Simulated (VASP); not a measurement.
NbAlF3:

```
CELL_PARAMETERS angstrom
3.99000 0.00000 0.00000
0.00000 3.99000 0.00000
0.00000 0.00000 3.99000
ATOMIC_POSITIONS crystal
Al 0.50000 0.50000 0.50000
Nb 0.00000 0.00000 0.00000
F 0.50000 0.00000 0.00000
F 0.00000 0.50000 0.00000
F 0.00000 0.00000 0.50000
```

- Program: VASP 6.6.1
- Task: relaxation of cell and atoms
- Functional: PBE
- Potentials or basis: VASP PAW PBE potentials, release 64 (Al, Nb_sv, F)
- Cutoff: 600 eV
- k mesh: 4 × 4 × 4
- Occupations: gaussian, width 0.2 eV
- Spin: no spin polarisation

At the start: pressure 29.0 GPa; volume 12.70 Å³/atom.

**Question.** Where does the relaxation end?

**Answer.** Over 3 steps the energy falls by 221.1 meV/atom and the volume is 15.64 Å³/atom (+23.1 %); space group Pm-3m (No. 221, to 0.1 Å) before and after.

Step by step:
| step | energy change (eV) | largest force (eV/Å) | pressure (GPa) | volume (Å³) |
| --- | --- | --- | --- | --- |
| 1 | 0.0000 | 0.0000 | 29.01 | 63.52 |
| 2 | -0.8931 | 0.0000 | -7.18 | 87.10 |
| 3 | -1.1055 | 0.0000 | 0.22 | 78.22 |

Final structure:
```cif
data_structure
_symmetry_space_group_name_H-M 'P 1'
_symmetry_Int_Tables_number 1
_cell_length_a 4.2766
_cell_length_b 4.2766
_cell_length_c 4.2766
_cell_angle_alpha 90.000
_cell_angle_beta 90.000
_cell_angle_gamma 90.000
_cell_volume 78.22
loop_
_atom_site_label
_atom_site_type_symbol
_atom_site_fract_x
_atom_site_fract_y
_atom_site_fract_z
_atom_site_occupancy
Al1 Al 0.50000 0.50000 0.50000 1
Nb1 Nb 0.00000 0.00000 0.00000 1
F1 F 0.50000 0.00000 0.00000 1
F2 F 0.00000 0.50000 0.00000 1
F3 F 0.00000 0.00000 0.50000 1
```

Caveat: the k points lie up to 0.37 Å⁻¹ apart in the final cell, too coarse for converged energies and pressures of a metal; the volume moved by over 15 % at a fixed basis, so the end points are rough; an odd number of electrons without spin polarisation forces a metal; a magnetic or distorted state may lie lower.

Time and hardware: the PBE cell relaxation behind this (5 atoms in its input) took 81 s of wall time on one MPI rank of Intel Xeon 8481C. The command was `mpirun -np 1 vasp_std > vasp.out`. The host was shared with other jobs, which can slow a run.
